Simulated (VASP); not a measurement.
Here is a VASP 6.6.1 calculation.

The input INCAR:

```
SYSTEM = InSb3
PREC = Accurate ; ENCUT = 520
EDIFF = 1E-7 ; ISMEAR = 0
SIGMA = 0.1 ; LREAL = .False.
LASPH = .True. ; NELM = 80
ALGO = Normal ; ISIF = 2
LWAVE = .False. ; LCHARG = .True.
GGA = PE ; IVDW = 12
LELF = .True. ; LVHAR = .True.
NBANDS = 22
```

File KPOINTS:

```
regular mesh
0
Gamma
  10 10 10
  0 0 0
```

Contents of POSCAR:

```
InSb3
1.0
    0.0000000000      3.8010376135      3.8010376135
    3.8010376135      0.0000000000      3.8010376135
    3.8010376135      3.8010376135      0.0000000000
In Sb
1 3
Direct
    0.0000000000      0.0000000000      0.0000000000
    0.2500000000      0.2500000000      0.2500000000
    0.7500000000      0.7500000000      0.7500000000
    0.5000000000      0.5000000000      0.5000000000
```

Potentials or basis: VASP PAW PBE potentials, release 64 (In_d, Sb).

Run with:

```console
$ cat potpaw_PBE.64/In_d/POTCAR potpaw_PBE.64/Sb/POTCAR > POTCAR
$ mpirun -np 1 vasp_std > vasp.out
```

What does it give for the band gap on the k mesh?

Zero (bands 14 and 15 overlap by 3.43 eV).

What does it give for the pressure?

-3.2 GPa.

What does it give for the dispersion energy per atom?

-0.461 eV.

Caveat: the cell stands under tension; spin-orbit coupling is left out, which moves the levels of the heavy elements.

The PBE+D3(BJ) single point behind this (4 atoms in its input) took 85 s of wall time on one MPI rank of Intel Xeon 8481C. The host was shared, so the time is rough.
